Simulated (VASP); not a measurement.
# BN (R3m) in VASP: a series of runs, part 3 of 3

VASP 6.6.1.

## Step 6: Single point, LDA (6.42 Å³/atom)

This run uses another cell than the first one, of 6.42 Å³/atom.

INCAR

```
SYSTEM = BN
ALGO = Normal ; EDIFF = 1E-6
ENCUT = 600 ; GGA = CA
GGA_COMPAT = .FALSE. ; ISIF = 2
ISMEAR = 0 ; LASPH = .TRUE.
LCHARG = .TRUE. ; LELF = .TRUE.
LREAL = .FALSE. ; LVHAR = .TRUE.
LWAVE = .FALSE. ; NBANDS = 11
NELM = 120 ; PREC = Accurate
SIGMA = 0.05
```

KPOINTS

```
k-points
0
G
  12 12 12
  0 0 0
```

POSCAR

```
BN
1.0
    0.0000000000      1.8840292888      1.8840292888
    1.8840292888      0.0000000000      1.8840292888
    1.8345421195      1.8345421195      0.0494871693
B N
1 1
Direct
    0.0000000000      0.0000000000      0.0000000000
    0.7500000000      0.7500000000      0.7500000000
```

Potentials or basis: VASP PAW LDA potentials, release 64 (B, N).

Launch:

```sh
> cat potpaw_LDA.64/B/POTCAR potpaw_LDA.64/N/POTCAR > POTCAR
> mpirun -np 1 vasp_std > vasp.out
```

OUTCAR:

```text
SYSTEM = BN
   EDIFF = 1E-6
   ENCUT = 600
   GGA = CA
   ISIF = 2
   ISMEAR = 0
   LASPH = .TRUE.
   LREAL = .FALSE.
   NELM = 120
   PREC = Accurate

 ion  position               nearest neighbor table
   1  0.000  0.000  0.000-   2 1.57   2 1.62   2 1.62   2 1.62
   2  0.750  0.750  0.750-   1 1.57   1 1.62   1 1.62   1 1.62

  LATTYP: Found a trigonal (rhomboedric) cell.
 ALAT       =     2.5949062712
 COS(alpha) =     0.4728527458

  Lattice vectors:

 A1 = (   1.8345421195,  -0.0494871693,  -1.8345421195)
 A2 = (  -0.0494871693,   1.8345421195,  -1.8345421195)
 A3 = (   1.8345421195,   1.8345421195,   0.0494871693)

Analysis of symmetry for initial positions (statically):
=====================================================================
 Subroutine PRICEL returns:
 Original cell was already a primitive cell.

 Routine SETGRP: Setting up the symmetry group for a
 trigonal (rhombohedral) supercell.

 Subroutine GETGRP returns: Found  6 space group operations
 (whereof  6 operations were pure point group operations)
 out of a pool of 12 trial point group operations.

The static configuration has the point symmetry C_3v.

Analysis of symmetry for dynamics (positions and initial velocities):
=====================================================================
 Subroutine PRICEL returns:
 Original cell was already a primitive cell.

 Routine SETGRP: Setting up the symmetry group for a
 trigonal (rhombohedral) supercell.

 Subroutine GETGRP returns: Found  6 space group operations
 (whereof  6 operations were pure point group operations)
 out of a pool of 12 trial point group operations.

The dynamic configuration has the point symmetry C_3v.

 Subroutine INISYM returns: Found  6 space group operations
 (whereof  6 operations are pure point group operations),
 and found     1 'primitive' translations

----------------------------------------------------------------------------------------

[... 119 lines left out ...]
   AEXX    =    0.0000 exact exchange contribution
   IVDW    =     0    specifies the selected vdW correction
   LEPSILON=     F    determine dielectric tensor
   LRPA    =     F    only Hartree local field effects (RPA)
 non-spin polarized calculation
 Gauss-broadening in eV      SIGMA  =   0.05
  energy-cutoff  :      600.00
  volume of cell :       12.85
 maximum number of plane-waves:       443
 NGX is ok and might be reduce to    24

 number of electron       8.0000000 magnetization

 Free energy of the ion-electron system (eV)
  ---------------------------------------------------
  ext. energy  EPLUGINS =         0.00000000
  ---------------------------------------------------
  free energy    TOTEN  =       -19.22046846 eV

  energy without entropy =      -19.22046846  energy(sigma->0) =      -19.22046846

 E-fermi :   6.7659     XC(G=0): -12.7040

 val. band max:        6.4200341640   @ k =   0.0000   0.0000   0.0000
 cond. band min:      10.5705114339   @ k =   0.5000   0.5000   0.0000
 fundamental gap:      4.1504772699
 Fermi energy:         6.7658672439

 k-point     1 :       0.0000    0.0000    0.0000
  band No.  band energies     occupation
      1     -12.7821      2.00000
      2       6.3379      2.00000
      3       6.3379      2.00000
      4       6.4200      2.00000
      5      14.3298      0.00000
      6      14.3298      0.00000
      7      14.5397      0.00000
      8      16.3097      0.00000
      9      29.3142      0.00000
     10      33.1348      0.00000
     11      33.1392      0.00000
[... 309 lines left out ...]
 k-point    24 :      -0.4167    0.1667    0.0000
  band No.  band energies     occupation
      1      -8.6613      2.00000
      2      -2.9728      2.00000
      3       2.5738      2.00000
      4       4.1219      2.00000
      5      15.3377      0.00000
      6      17.3754      0.00000
      7      18.2715      0.00000
      8      20.6524      0.00000
      9      25.9334      0.00000
     10      30.6216      0.00000
     11      31.2233      0.00000

 [... further k-points ...]

------------------------ aborting loop because EDIFF is reached ----------------------------------------

  FORCE on cell =-STRESS in cart. coord.  units (eV):
  Direction    XX          YY          ZZ          XY          YZ          ZX
  --------------------------------------------------------------------------------------
  -------------------------------------------------------------------------------------
  Total       -2.8714999     -2.8714999     -2.8714999      0.7814012     -0.7814012     -0.7814012
  in kB     -358.0831285   -358.0831285   -358.0831285     97.4426538    -97.4426538    -97.4426538
  external PRESSURE =    -358.0831285 kB  Pullay stress =       0.0000000 kB

 VOLUME and BASIS-vectors are now :
 -----------------------------------------------------------------------------
  energy-cutoff  :      600.00
  volume of cell :       12.85
      direct lattice vectors                 reciprocal lattice vectors
     0.000000000  1.884029289  1.884029289    -0.269017052  0.261760259  0.269017052
     1.884029289  0.000000000  1.884029289     0.261760259 -0.269017052  0.269017052
     1.834542120  1.834542120  0.049487169     0.276273845  0.276273845 -0.276273845

 POSITION                                       TOTAL-FORCE (eV/Angst)
 -----------------------------------------------------------------------------------
      0.00000      0.00000      0.00000         0.018017      0.018017     -0.018017
      2.78893      2.78893      2.86316        -0.018017     -0.018017      0.018017
 -----------------------------------------------------------------------------------
    total drift:                                0.000070      0.000070     -0.000070

  FREE ENERGIE OF THE ION-ELECTRON SYSTEM (eV)
  ---------------------------------------------------
  free  energy   TOTEN  =       -19.2204684610 eV

  energy  without entropy=      -19.2204684610  energy(sigma->0) =      -19.22046846
```

Wall time 18 s (1 thread of Intel Xeon Platinum 8375C at 2.90GHz (Ice Lake), shared host); peak memory 0.14 GiB.

Results:

- Free energy: -19.2205 eV
- Pressure: -35.8 GPa
- Largest force: 0.031 eV/Å
- Band gap on the k mesh: 4.15 eV (least direct gap 7.91 eV)

Forces on the atoms (eV/Å):
```
B    0.018  0.018 -0.018
N   -0.018 -0.018  0.018
```

Levels at points of the mesh, in eV from the valence-band top:
| k point | band 1 | band 2 | band 3 | band 4 | band 5 | band 6 | band 7 | band 8 | band 9 |
| --- | --- | --- | --- | --- | --- | --- | --- | --- | --- |
| (0.00, 0.00, 0.00) | -19.20 | -0.08 | -0.08 | 0.00 | 7.91 | 7.91 | 8.12 | 9.89 | 22.89 |
| (0.50, 0.00, 0.00) | -15.41 | -10.05 | -1.79 | -1.70 | 9.15 | 9.77 | 10.67 | 14.08 | 21.88 |
| (0.50, 0.50, 0.00) | -14.04 | -8.41 | -4.81 | -4.33 | 4.15 | 8.68 | 16.29 | 16.35 | 19.21 |
| (0.00, 0.00, 0.50) | -14.99 | -9.92 | -2.12 | -2.12 | 8.43 | 9.79 | 9.79 | 14.22 | 21.67 |

Caveat: the cell stands under tension.

## Step 7: The runs side by side

| cell | gap on the mesh (eV) | pressure (GPa) | largest force (eV/Å) |
| --- | --- | --- | --- |
| a = 2.632, b = 2.632, c = 2.564 Å, angles 59.1, 59.1, 60.0°, 2 atoms | 4.19 | -25.5 | 0.05 |
| a = 2.529, b = 2.529, c = 2.671 Å, angles 61.8, 61.8, 60.0°, 2 atoms | 4.00 | -23.5 | 0.34 |
| a = 2.668, b = 2.668, c = 2.532 Å, angles 58.2, 58.2, 60.0°, 2 atoms | 4.08 | -23.2 | 0.26 |
| a = 2.594, b = 2.594, c = 2.665 Å, angles 60.9, 60.9, 60.0°, 2 atoms | 4.15 | -35.8 | 0.17 |
| a = 2.664, b = 2.664, c = 2.595 Å, angles 59.1, 59.1, 60.0°, 2 atoms | 4.15 | -35.8 | 0.03 |

Alike in all rows: task single point; level LDA; potentials or basis VASP PAW LDA potentials, release 64 (B, N); no spin polarisation; k mesh 12 × 12 × 12; cutoff (eV) 600; smearing gaussian 0.05 eV.

Caveats: the cell stands under tension.

Absolute energies hang on the potentials; compare differences alone.
